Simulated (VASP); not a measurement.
Set up this calculation in VASP 6.6.1, as the native input.

```
Task                   : single point
Functional             : PBE
Potentials or basis    : VASP PAW PBE potentials, release 64 (Ra_sv, S)
Cutoff                 : 520 eV
k mesh                 : 4 × 4 × 4
Occupations            : gaussian, width 0.05 eV
Spin                   : no spin polarisation
Dipole correction      : no
Further INCAR settings : ALGO = Normal; EDIFF = 1e-06; NBANDS = 15
```

The structure of RaS lies in POSCAR:

```
RaS
1.0
    0.0000000000      3.8655186974      3.8655186974
    3.8655186974      0.0000000000      3.8655186974
    3.8655186974      3.8655186974      0.0000000000
Ra S
1 1
Direct
    0.0000000000      0.0000000000      0.0000000000
    0.2500000000      0.2500000000      0.2500000000
```

One way to write it, as run:

INCAR

```
SYSTEM = RaS
  ALGO = Normal
  EDIFF = 1E-6
  ENCUT = 520
  GGA = PE
  ISIF = 2
  ISMEAR = 0
  LASPH = .TRUE.
  LCHARG = .FALSE.
  LREAL = .FALSE.
  LWAVE = .FALSE.
  NBANDS = 15
  NELM = 100
  PREC = Accurate
  SIGMA = 0.05
```

KPOINTS

```
k-points
0
G
  4 4 4
  0 0 0
```

Potentials or basis: VASP PAW PBE potentials, release 64 (Ra_sv, S).

Run with:

```console
$ cat potpaw_PBE.64/Ra_sv/POTCAR potpaw_PBE.64/S/POTCAR > POTCAR
$ mpirun -np 1 vasp_std > vasp.out
```

Results of the run:

```json
{
  "Pressure": "-3.3 GPa",
  "Band gap on the k mesh": "1.91 eV (least direct gap 2.33 eV)"
}
```

Caveat: the cell stands under tension; spin-orbit coupling is left out, which moves the levels of the heavy elements.

Wall time 14 s on 1 thread of Intel(R) Xeon(R) Platinum 8559C (Emerald Rapids), with other jobs on the host, peak memory 0.25 GiB.
